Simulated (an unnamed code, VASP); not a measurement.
**P in VASP and in the unnamed code**

```
P
1.0
     0.00000    1.98003    1.98003
     1.98003    0.00000    1.98003
     1.98003    1.98003    0.00000
P
1
Direct
  0.00000 0.00000 0.00000
```

Alike in both runs: task single point; functional LDA; k mesh 16 × 16 × 16; occupations fermi-dirac, width 0.1 eV; no spin polarisation.

|  | VASP | unnamed code |
| --- | --- | --- |
| version | VASP 6.6.1 | unnamed code |
| potentials or method | VASP PAW LDA potentials, release 64 (P) | plane waves (420 eV) with PAW, scalar-relativistic |
| plane-wave cutoff (eV) | 520 | 420 |
| valence electrons in the cell | 5 | 5 |

|  | VASP | unnamed code | unnamed code less VASP |
| --- | --- | --- | --- |
| pressure (GPa) | -9.5 | -9.4 | +0.05 |

The unnamed code warns that its potentials were made for another functional, while VASP's fit it. LDA's correlation is that of Perdew and Zunger in VASP and of Perdew and Wang (1992) in the unnamed code.
